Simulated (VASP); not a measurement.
A run of VASP 6.6.1 is set up as follows.

File INCAR:

```
SYSTEM = Y
ALGO = Normal ; EDIFF = 1E-6
ENCUT = 520 ; GGA = PE
ISIF = 2 ; ISMEAR = -1
LASPH = .True. ; LCHARG = .True.
LELF = .True. ; LREAL = .False.
LVHAR = .True. ; LWAVE = .False.
NBANDS = 18 ; NELM = 60
PREC = Accurate ; SIGMA = 0.1
```

Contents of KPOINTS:

```
k-points
0
Gamma
  11 11 11
  0 0 0
```

File POSCAR:

```
Y
1.0
    0.0000000000      2.9918887118      2.9918887118
    2.9918887118      0.0000000000      2.9918887118
    2.9918887118      2.9918887118      0.0000000000
Y
2
Direct
   -0.1250000000     -0.1250000000     -0.1250000000
    0.1250000000      0.1250000000      0.1250000000
```

Potentials or basis: VASP PAW PBE potentials, release 64 (Y_sv).

Command:

```sh
$ cat potpaw_PBE.64/Y_sv/POTCAR > POTCAR
$ mpirun -np 1 vasp_std > vasp.out
```

(1) Estimate the pressure.

(2) Estimate the band gap on the k mesh.

Answers

(1) 10.2 GPa.

(2) zero (bands 11 and 12 overlap by 1.27 eV).

Caveat: the cell stands under pressure.

Cost: the PBE single point behind this (2 atoms in its input) took 78 s on one MPI rank of virtual AMD Turin. The host was shared with other jobs, which can slow a run.
